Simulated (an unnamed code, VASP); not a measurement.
**One calculation of In4O5, two programs**

The input POSCAR:

```
In4O5
1.0
    2.7435000000      1.5839600000      4.8366670000
   -2.7435000000      1.5839600000      4.8366670000
    0.0000000000     -3.1679210000      4.8366670000
In O
4 5
Direct
    0.3638220000      0.3531830000      0.3517750000
    0.1446400000      0.1456990000      0.1427710000
    0.6431650000      0.6340170000      0.6450530000
    0.8548550000      0.8580500000      0.8599180000
    0.5516270000      0.9533020000      0.2519650000
    0.9474860000      0.2410700000      0.5489890000
    0.2479580000      0.5438560000      0.9594030000
    0.4542070000      0.0509720000      0.7511570000
    0.0528960000      0.7510450000      0.4528560000
```

The input INCAR.step1:

```
PREC     = Accurate       # precision mode
ENCUT    = 520            # plane-wave cutoff, eV
EDIFF    = 1E-5           # SCF threshold, eV
ISMEAR   = -1             # smearing method
SIGMA    = 0.01           # smearing width, eV
LREAL    = False          # projectors in reciprocal space
LASPH    = True           # aspherical terms in the spheres
NELM     = 100            # most SCF steps
ALGO     = Normal         # electronic algorithm
ISIF     = 2              # what is computed and relaxed
LWAVE    = True           # write WAVECAR
LCHARG   = False          # write CHGCAR
GGA      = PE             # functional
NBANDS   = 51             # bands
```

INCAR.step2

```
PREC     = Accurate       # precision mode
ENCUT    = 520            # plane-wave cutoff, eV
EDIFF    = 1E-6           # SCF threshold, eV
ISMEAR   = -1             # smearing method
SIGMA    = 0.01           # smearing width, eV
LREAL    = False          # projectors in reciprocal space
LASPH    = True           # aspherical terms in the spheres
NELM     = 100            # most SCF steps
ALGO     = Normal         # electronic algorithm
ISIF     = 2              # what is computed and relaxed
LWAVE    = False          # write WAVECAR
LCHARG   = False          # write CHGCAR
GGA      = PE             # functional
LHFCALC  = True           # exact exchange
HFSCREEN = 0.2079         # screening, 1/A
PRECFOCK = Fast         
ISTART   = 1            
NBANDS   = 51             # bands
```

The input KPOINTS:

```
regular mesh
0
Gamma
  2 2 2
```

Input for the unnamed code:

```yaml
crystal:
  lattice:
    - [2.7435, 1.58396, 4.836667]
    - [-2.7435, 1.58396, 4.836667]
    - [0.0, -3.167921, 4.836667]
  atoms:
    - { symbol: In, position: [0.363822, 0.353183, 0.351775] }
    - { symbol: In, position: [0.14464, 0.145699, 0.142771] }
    - { symbol: In, position: [0.643165, 0.634017, 0.645053] }
    - { symbol: In, position: [0.854855, 0.85805, 0.859918] }
    - { symbol: O, position: [0.551627, 0.953302, 0.251965] }
    - { symbol: O, position: [0.947486, 0.24107, 0.548989] }
    - { symbol: O, position: [0.247958, 0.543856, 0.959403] }
    - { symbol: O, position: [0.454207, 0.050972, 0.751157] }
    - { symbol: O, position: [0.052896, 0.751045, 0.452856] }
kpoints:
  mp_grid: { grid: [2, 2, 2] }
hamiltonian:
  xc: hse06
  pseudopotentials: { kind: nc }
scf:
  occupations: { method: fermi_dirac, width: "0.01 eV" }
```

Alike in both runs: task single point; functional HSE06; k mesh 2 × 2 × 2; no spin polarisation.

|  | VASP | unnamed code |
| --- | --- | --- |
| version | VASP 6.6.1 | unnamed-code development build ahead of 0.2.0 |
| potentials or method | VASP PAW PBE potentials, release 64 (In_d, O), cutoff 520 eV | plane waves, scalar-relativistic |
| occupations | fermi-dirac, width 0.01 eV | fermi-dirac |

VASP gave:

| Item | Value |
| --- | --- |
| gap on the k mesh at the Fermi level (eV) | 1.22 |
| least direct gap on the mesh (eV) | 1.52 |

Q: Which values does the unnamed code return?

A: gap on the k mesh at the Fermi level (eV): 1.21; least direct gap on the mesh (eV): 1.51.

The k mesh is coarse, so the values compare programs but aren't converged.
